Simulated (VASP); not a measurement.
# TbGa2O3 (P4/mmm) in VASP: further runs, part 2 of 2

VASP 6.6.1. The steps go on from the part before.

## (3) Relaxation of cell and atoms, PBE

File INCAR:

```
SYSTEM = TbGa2O3
PREC = Accurate
ENCUT = 600
EDIFF = 1E-7
ISMEAR = 0
SIGMA = 0.1
LREAL = .False.
LASPH = .True.
NELM = 200
ALGO = Normal
ISIF = 3
LWAVE = .False.
LCHARG = .False.
GGA = PE
IBRION = 2
NSW = 80
EDIFFG = -0.001
GGA_COMPAT = .False.
NELMIN = 4
LMAXMIX = 6
```

File KPOINTS:

```
regular mesh
0
Gamma
  10 10 4
  0 0 0
```

File POSCAR:

```
TbGa2O3
1.0
    3.2023373789      0.0000000000      0.0000000000
    0.0000000000      3.2023373789      0.0000000000
    0.0000000000      0.0000000000      8.3845822953
Tb Ga O
1 2 3
Direct
    0.5000000000      0.5000000000      0.5000000000
    0.0000000000      0.0000000000      0.1564565248
    0.0000000000      0.0000000000      0.8435434752
    0.5000000000      0.5000000000      0.2224962140
    0.5000000000      0.5000000000      0.7775037860
    0.0000000000      0.0000000000      0.5000000000
```

Potentials or basis: VASP PAW PBE potentials, release 64 (Tb_3, Ga_d, O), 4f in core.

Command:

```
> cat potpaw_PBE.64/Tb_3/POTCAR potpaw_PBE.64/Ga_d/POTCAR potpaw_PBE.64/O/POTCAR > POTCAR
> mpirun -np 1 vasp_std > vasp.out
```

OUTCAR:

```text
SYSTEM = TbGa2O3
   PREC = Accurate
   ENCUT = 600
   EDIFF = 1E-7
   ISMEAR = 0
   LREAL = .False.
   LASPH = .True.
   NELM = 200
   ISIF = 3
   GGA = PE
   IBRION = 2
   NSW = 80
   EDIFFG = -0.001
   NELMIN = 4

 ion  position               nearest neighbor table
   1  0.500  0.500  0.500-   6 2.26   6 2.26   6 2.26   6 2.26   4 2.33   5 2.33
   2  0.000  0.000  0.156-   4 2.33   4 2.33   4 2.33   4 2.33   3 2.62
   3  0.000  0.000  0.844-   5 2.33   5 2.33   5 2.33   5 2.33   2 2.62
   4  0.500  0.500  0.222-   1 2.33   2 2.33   2 2.33   2 2.33   2 2.33
   5  0.500  0.500  0.778-   1 2.33   3 2.33   3 2.33   3 2.33   3 2.33
   6  0.000  0.000  0.500-   1 2.26   1 2.26   1 2.26   1 2.26

  LATTYP: Found a simple tetragonal cell.
 ALAT       =     3.2023373789
 C/A-ratio  =     2.6182695023

  Lattice vectors:

 A1 = (   3.2023373789,   0.0000000000,   0.0000000000)
 A2 = (   0.0000000000,   3.2023373789,   0.0000000000)
 A3 = (   0.0000000000,   0.0000000000,   8.3845822953)

Analysis of symmetry for initial positions (statically):
=====================================================================
 Subroutine PRICEL returns:
 Original cell was already a primitive cell.

 Routine SETGRP: Setting up the symmetry group for a
[... 292 lines left out ...]
  free  energy   TOTEN  =       -36.1565558335 eV

  energy  without entropy=      -36.1507208964  energy(sigma->0) =      -36.15363836

[... ionic steps 4 to 21 ...]

--------------------------------------- Ionic step       22  -------------------------------------------

 number of electron      53.0000000 magnetization

------------------------ aborting loop because EDIFF is reached ----------------------------------------
[... 75 lines left out ...]
--------------------------------------- Ionic step       24  -------------------------------------------

 number of electron      53.0000000 magnetization

 Free energy of the ion-electron system (eV)
  ---------------------------------------------------
  ext. energy  EPLUGINS =         0.00000000
  ---------------------------------------------------
  free energy    TOTEN  =       -36.15659522 eV

  energy without entropy =      -36.15071468  energy(sigma->0) =      -36.15365495

 E-fermi :   5.0787     XC(G=0): -10.8578

 val. band max:        5.0697363988   @ k =   0.3000   0.0000   0.5000
 cond. band min:       5.1132838880   @ k =   0.2000   0.2000   0.2500
 fundamental gap:      0.0435474893
 Fermi energy:         5.0786687356

 k-point     1 :       0.0000    0.0000    0.0000
  band No.  band energies     occupation
      1     -17.8183      2.00000
      2     -17.1728      2.00000
      3     -17.1728      2.00000
      4     -14.4705      2.00000
      5     -13.8641      2.00000
      6     -13.3578      2.00000
[... 805 lines left out ...]
     30       9.2206      0.00000
     31       9.5524      0.00000

 [... further k-points ...]

------------------------ aborting loop because EDIFF is reached ----------------------------------------

  FORCE on cell =-STRESS in cart. coord.  units (eV):
  Direction    XX          YY          ZZ          XY          YZ          ZX
  --------------------------------------------------------------------------------------
  -------------------------------------------------------------------------------------
  Total       -0.0043472     -0.0043472      0.0012304      0.0000000      0.0000000     -0.0000000
  in kB       -0.0807332     -0.0807332      0.0228499      0.0000000      0.0000000     -0.0000000
  external PRESSURE =      -0.0462055 kB  Pullay stress =       0.0000000 kB
[... 21 lines left out ...]
  FREE ENERGIE OF THE ION-ELECTRON SYSTEM (eV)
  ---------------------------------------------------
  free  energy   TOTEN  =       -36.1565952220 eV

  energy  without entropy=      -36.1507146838  energy(sigma->0) =      -36.15365495

 reached required accuracy - stopping structural energy minimisation
```

OSZICAR:

```text
N       E                     dE             d eps       ncg     rms          rms(c)
DAV:   1     0.574137553291E+03    0.57414E+03   -0.27759E+04  4043   0.278E+03
DAV:   2     0.632494597713E+02   -0.51089E+03   -0.49832E+03  4200   0.668E+02
DAV:   3    -0.358264082906E+02   -0.99076E+02   -0.96589E+02  4824   0.207E+02
[... 164 lines left out ...]
       N       E                     dE             d eps       ncg     rms          rms(c)
DAV:   1    -0.361565952613E+02    0.72533E-07   -0.97533E-07  3464   0.709E-03    0.110E-03
DAV:   2    -0.361565952423E+02    0.19007E-07   -0.42648E-08  1981   0.228E-03    0.532E-04
DAV:   3    -0.361565952276E+02    0.14658E-07   -0.18474E-08  1995   0.980E-04    0.139E-04
DAV:   4    -0.361565952220E+02    0.56043E-08   -0.35866E-09  1995   0.614E-04
  24 F= -.36156595E+02 E0= -.36153655E+02  d E =-.654500E-07
```

It took 44 min on 1 thread of AMD EPYC 7R43 (Zen 3), shared host; peak memory 0.33 GiB.

Results:

* Free energy: -36.1566 eV
* Relaxed volume: 14.38 Å³/atom
* Relaxed cell: a = 3.208 Å, b = 3.208 Å, c = 8.383 Å, α = 90.00°, β = 90.00°, γ = 90.00°
* Space group after relaxing (to 0.1 Å): P4/mmm (No. 123)
* Energy gained by relaxing: 0.1 meV/atom
* Ionic steps: 24
* Pressure after relaxing: 0.0 GPa
* Band gap on the k mesh: zero (an odd number of electrons rules out a gap without spin polarisation)

Step by step:
```csv
step,energy change (eV),largest force (eV/Å),pressure (GPa),volume (Å³)
1,0.0000,0.0280,0.46,85.98
2,-0.0005,0.0032,-0.26,86.50
3,-0.0006,0.0074,-0.03,86.33
4,-0.0006,0.0077,-0.02,86.33
5,-0.0006,0.0095,0.00,86.31
6,-0.0006,0.0117,0.02,86.29
7,-0.0006,0.0043,-0.04,86.30
8,-0.0006,0.0050,-0.04,86.30
9,-0.0006,0.0035,0.04,86.28
10,-0.0006,0.0017,-0.03,86.28
11,-0.0006,0.0028,-0.02,86.28
12,-0.0006,0.0030,-0.02,86.28
13,-0.0006,0.0033,0.00,86.28
14,-0.0006,0.0028,-0.02,86.28
15,-0.0006,0.0015,0.01,86.27
16,-0.0006,0.0025,0.00,86.27
17,-0.0006,0.0017,0.05,86.27
18,-0.0006,0.0022,0.01,86.27
19,-0.0006,0.0016,0.00,86.27
20,-0.0006,0.0011,-0.01,86.27
21,-0.0006,0.0011,0.00,86.27
22,-0.0006,0.0014,0.04,86.27
23,-0.0006,0.0010,0.02,86.27
24,-0.0006,0.0010,0.00,86.27
```

Final structure:
```cif
data_structure
_symmetry_space_group_name_H-M 'P 1'
_symmetry_Int_Tables_number 1
_cell_length_a 3.2081
_cell_length_b 3.2081
_cell_length_c 8.3826
_cell_angle_alpha 90.000
_cell_angle_beta 90.000
_cell_angle_gamma 90.000
_cell_volume 86.27
loop_
_atom_site_label
_atom_site_type_symbol
_atom_site_fract_x
_atom_site_fract_y
_atom_site_fract_z
_atom_site_occupancy
Tb1 Tb 0.50000 0.50000 0.50000 1
Ga1 Ga 0.00000 0.00000 0.15633 1
Ga2 Ga 0.00000 0.00000 0.84367 1
O1 O 0.50000 0.50000 0.22214 1
O2 O 0.50000 0.50000 0.77786 1
O3 O 0.00000 0.00000 0.50000 1
```

Caveat: spin-orbit coupling is left out, which moves the levels of the heavy elements; the 4f electrons are frozen in the core, so they carry no moment and show no levels; an odd number of electrons without spin polarisation forces a metal; a magnetic or distorted state may lie lower; the run has no spin polarisation.

The gap in the log of VASP goes by the Fermi energy; the results here count the filled bands.